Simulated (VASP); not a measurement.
# GaP (F-43m) in VASP: further runs

The runs below take GaP through single point, with r2SCAN+rVV10.

Program: VASP 6.6.1. These are calculated values, not measurements. Logs are shortened: lines on timing, memory, paths and dates and some standing lists are left out, and cuts for length are marked.

**The experiment to reproduce.**

“Stacking defects in GaP nanowires: Electronic structure and optical properties”, 2018, arxiv:1810.01194 quotes, for a bulk crystal of GaP at 10 K: band gap 2.34 eV (indirect).

The runs below are set against these values where they give the same quantity.

## 1. The cell of the first run

Symmetry: F-43m, No. 216, cubic system. Conventional cell: a = 5.325 Å, b = 5.325 Å, c = 5.325 Å, α = 90.00°, β = 90.00°, γ = 90.00°. Ga (site symmetry -43m) has 4 P at 2.31 Å within 3.0 Å. Within 3.0 Å of P (site symmetry -43m) lie 4 Ga at 2.31 Å.

## 2. Single point, r2SCAN+rVV10 (18.88 Å³/atom)

The input, POSCAR:

```
GaP
1.0
    0.0000000000      2.6625481102      2.6625481102
    2.6625481102      0.0000000000      2.6625481102
    2.6625481102      2.6625481102      0.0000000000
Ga P
1 1
Direct
    0.0000000000      0.0000000000      0.0000000000
    0.2500000000      0.2500000000      0.2500000000
```

The input, INCAR.step1:

```
ALGO = Normal
EDIFF = 1E-5
ENCUT = 550
GGA = PE
GGA_COMPAT = F
ISMEAR = 0
LASPH = T
LCHARG = F
LREAL = F
LWAVE = T
NBANDS = 16
NELM = 120
PREC = Accurate
SIGMA = 0.02
```

The input, INCAR.step2:

```
ALGO = Normal
BPARAM = 11.95
CPARAM = 0.0093
EDIFF = 1E-6
ENCUT = 550
GGA_COMPAT = F
ISIF = 2
ISMEAR = 0
ISTART = 1
IVDW_NL = 2
LASPH = T
LCHARG = F
LMIXTAU = T
LREAL = F
LUSE_VDW = T
LWAVE = F
METAGGA = R2SCAN
NBANDS = 16
NELM = 120
PREC = Accurate
SIGMA = 0.02
```

The input, KPOINTS:

```
k-points
0
Gamma
  8 8 8
```

Potentials or basis: VASP PAW PBE potentials, release 64 (Ga_d, P).

Launch:

```sh
$ cat potpaw_PBE.64/Ga_d/POTCAR potpaw_PBE.64/P/POTCAR > POTCAR
$ cp INCAR.step1 INCAR
$ mpirun -np 1 vasp_std > vasp.out
$ cp INCAR.step2 INCAR
$ mpirun -np 1 vasp_std > vasp.out
```

OUTCAR:

```text
BPARAM = 11.95
   EDIFF = 1E-6
   ENCUT = 550
   ISIF = 2
   ISMEAR = 0
   ISTART = 1
   IVDW_NL = 2
   LASPH = T
   LREAL = F
   METAGGA = R2SCAN
   NELM = 120
   PREC = Accurate

 ion  position               nearest neighbor table
   1  0.000  0.000  0.000-   2 2.31   2 2.31   2 2.31   2 2.31
   2  0.250  0.250  0.250-   1 2.31   1 2.31   1 2.31   1 2.31

  LATTYP: Found a face centered cubic cell.
 ALAT       =     5.3250962204

  Lattice vectors:

 A1 = (   0.0000000000,   2.6625481102,   2.6625481102)
 A2 = (   2.6625481102,   0.0000000000,   2.6625481102)
 A3 = (   2.6625481102,   2.6625481102,   0.0000000000)

Analysis of symmetry for initial positions (statically):
=====================================================================
 Subroutine PRICEL returns:
 Original cell was already a primitive cell.

 Routine SETGRP: Setting up the symmetry group for a
 face centered cubic supercell.

 Subroutine GETGRP returns: Found 24 space group operations
 (whereof 24 operations were pure point group operations)
 out of a pool of 48 trial point group operations.

The static configuration has the point symmetry T_d .

Analysis of symmetry for dynamics (positions and initial velocities):
=====================================================================
 Subroutine PRICEL returns:
 Original cell was already a primitive cell.

 Routine SETGRP: Setting up the symmetry group for a
 face centered cubic supercell.

 Subroutine GETGRP returns: Found 24 space group operations
 (whereof 24 operations were pure point group operations)
 out of a pool of 48 trial point group operations.

The dynamic configuration has the point symmetry T_d .

 Subroutine INISYM returns: Found 24 space group operations
 (whereof 24 operations are pure point group operations),
 and found     1 'primitive' translations

----------------------------------------------------------------------------------------

                                     Primitive cell

  volume of cell :      37.7505

  direct lattice vectors                    reciprocal lattice vectors
     0.000000000  2.662548110  2.662548110    -0.187790034  0.187790034  0.187790034
     2.662548110  0.000000000  2.662548110     0.187790034 -0.187790034  0.187790034
     2.662548110  2.662548110  0.000000000     0.187790034  0.187790034 -0.187790034

[... 82 lines left out ...]
   NELM   =    120;   NELMIN=  2; NELMDL=  0     # of ELM steps
   EDIFF  = 0.1E-05   stopping-criterion for ELM
   LREAL  =      F    real-space projection
   EDIFFG = 0.1E-04   stopping-criterion for IOM
   NSW    =      0    number of steps for IOM
   IBRION =     -1    ionic relax: 0-MD 1-quasi-New 2-CG
   NFREE  =      0    steps in history (QN), initial steepest desc. (CG)
   ISIF   =      2    stress and relaxation
   ISYM   =      2    0-nonsym 1-usesym 2-fastsym
   POTIM  = 0.5000    time-step for ionic-motion
   TEBEG  =    0.0;   TEEND  =   0.0 temperature during run
   PSTRESS=    0.0 pullay stress
   NELECT =      18.0000    total number of electrons
   NUPDOWN=      -1.0000    fix difference up-down
   EMIN   =  10.00;   EMAX   =-10.00  energy-range for DOS
   EFERMI =   0.00;   METHOD = LEGACY
   ISMEAR =     0;   SIGMA  =   0.02  broadening in eV -4-tet -1-fermi 0-gaus
   EFERMI_NEDOS =   21; number of points for ismear=-14 and -15
   IALGO  =     38    algorithm
   IMIX   =      4    mixing-type and parameters
     AMIX     =   0.40;   BMIX     =  1.00
     AMIX_MAG =   1.60;   BMIX_MAG =  1.00
  volume/ion in A,a.u.               =      18.88       127.38
  Fermi-wavevector in a.u.,A,eV,Ry     =   1.278964  2.416891 22.255703  1.635748
  Thomas-Fermi vector in A             =   2.411476
   LORBIT       =      0    0 simple, 1 ext, 2 COOP (PROOUT), +10 PAW based schemes
   METAGGA = R2SCAN    functional components
   LHFCALC =     F    Hartree Fock is set to
   AEXX    =    0.0000 exact exchange contribution
   IVDW_NL    =     2    kernel type
   BPARAM     =11.9500
   IVDW    =     0    specifies the selected vdW correction
   LEPSILON=     F    determine dielectric tensor
   LRPA    =     F    only Hartree local field effects (RPA)
 non-spin polarized calculation
 Gauss-broadening in eV      SIGMA  =   0.02
  energy-cutoff  :      550.00
  volume of cell :       37.75
 maximum number of plane-waves:      1124
 NGX is ok and might be reduce to    30

 number of electron      18.0000009 magnetization

 Free energy of the ion-electron system (eV)
  ---------------------------------------------------
  ext. energy  EPLUGINS =         0.00000000
  ---------------------------------------------------
  free energy    TOTEN  =       -20.90460537 eV

  energy without entropy =      -20.90460537  energy(sigma->0) =      -20.90460537

 E-fermi :   5.3682     XC(G=0): -10.9460

 val. band max:        5.2022038591   @ k =   0.0000   0.0000   0.0000
 cond. band min:       6.9083823255   @ k =   0.5000   0.5000   0.0000
 fundamental gap:      1.7061784664
 Fermi energy:         5.3681677446

 k-point     1 :       0.0000    0.0000    0.0000
  band No.  band energies     occupation
      1      -9.9101      2.00000
      2      -9.9101      2.00000
      3      -9.9101      2.00000
      4      -9.7717      2.00000
      5      -9.7717      2.00000
      6      -8.3977      2.00000
[... 433 lines left out ...]
      3      -9.8520      2.00000
      4      -9.7794      2.00000
      5      -9.7621      2.00000
      6      -5.5118      2.00000
[... 8 lines left out ...]
     15      18.0781      0.00000
     16      18.8709      0.00000

 [... further k-points ...]

------------------------ aborting loop because EDIFF is reached ----------------------------------------

  FORCE on cell =-STRESS in cart. coord.  units (eV):
  Direction    XX          YY          ZZ          XY          YZ          ZX
  --------------------------------------------------------------------------------------
  -------------------------------------------------------------------------------------
  Total        1.5011554      1.5011554      1.5011554      0.0000000      0.0000000      0.0000000
  in kB       63.7109165     63.7109165     63.7109165      0.0000000      0.0000000      0.0000000
  external PRESSURE =      63.7109165 kB  Pullay stress =       0.0000000 kB

 VOLUME and BASIS-vectors are now :
 -----------------------------------------------------------------------------
  energy-cutoff  :      550.00
  volume of cell :       37.75
      direct lattice vectors                 reciprocal lattice vectors
     0.000000000  2.662548110  2.662548110    -0.187790034  0.187790034  0.187790034
     2.662548110  0.000000000  2.662548110     0.187790034 -0.187790034  0.187790034
     2.662548110  2.662548110  0.000000000     0.187790034  0.187790034 -0.187790034

 POSITION                                       TOTAL-FORCE (eV/Angst)
 -----------------------------------------------------------------------------------
      0.00000      0.00000      0.00000         0.000000      0.000000      0.000000
      1.33127      1.33127      1.33127        -0.000000     -0.000000     -0.000000
 -----------------------------------------------------------------------------------
    total drift:                               -0.000002     -0.000002     -0.000002

  FREE ENERGIE OF THE ION-ELECTRON SYSTEM (eV)
  ---------------------------------------------------
  free  energy   TOTEN  =       -20.9046053685 eV

  energy  without entropy=      -20.9046053685  energy(sigma->0) =      -20.90460537
```

OSZICAR.step1:

```text
N       E                     dE             d eps       ncg     rms          rms(c)
DAV:   1     0.823344126388E+02    0.82334E+02   -0.92853E+03   960   0.171E+03
DAV:   2    -0.280426442892E+01   -0.85139E+02   -0.79776E+02  1048   0.324E+02
DAV:   3    -0.921089886338E+01   -0.64066E+01   -0.63850E+01  1160   0.678E+01
DAV:   4    -0.930691420112E+01   -0.96015E-01   -0.96000E-01  1120   0.893E+00
DAV:   5    -0.930870192145E+01   -0.17877E-02   -0.17873E-02  1184   0.111E+00    0.460E+00
DAV:   6    -0.904943778053E+01    0.25926E+00   -0.38233E-01  1424   0.114E+01    0.309E+00
DAV:   7    -0.901620950739E+01    0.33228E-01   -0.11032E-01  1224   0.236E+00    0.119E+00
DAV:   8    -0.901640589468E+01   -0.19639E-03   -0.14185E-02  1120   0.147E+00    0.261E-01
DAV:   9    -0.901679398649E+01   -0.38809E-03   -0.13485E-03  1160   0.476E-01    0.732E-02
DAV:  10    -0.901685021307E+01   -0.56227E-04   -0.11096E-04  1456   0.138E-01    0.325E-02
DAV:  11    -0.901691310311E+01   -0.62890E-04   -0.83689E-05  1024   0.748E-02    0.577E-03
DAV:  12    -0.901691282937E+01    0.27375E-06   -0.20204E-06   824   0.192E-02
   1 F= -.90169128E+01 E0= -.90169128E+01  d E =-.748311E-11
```

Run time: 2.5 min. Hardware: 1 thread of Intel Xeon 8481C, shared host; peak memory 0.29 GiB.

Results:

| Property | Result |
| --- | --- |
| Free energy | -20.9046 eV |
| Pressure | 6.4 GPa |
| Band gap on the k mesh | 1.71 eV (least direct gap 2.95 eV) |

Caveat: the cell stands under pressure; the PAW data sets were made with another functional, which shifts forces and pressure a little. A k mesh can miss the band edges.

[end of part 1 of 2]
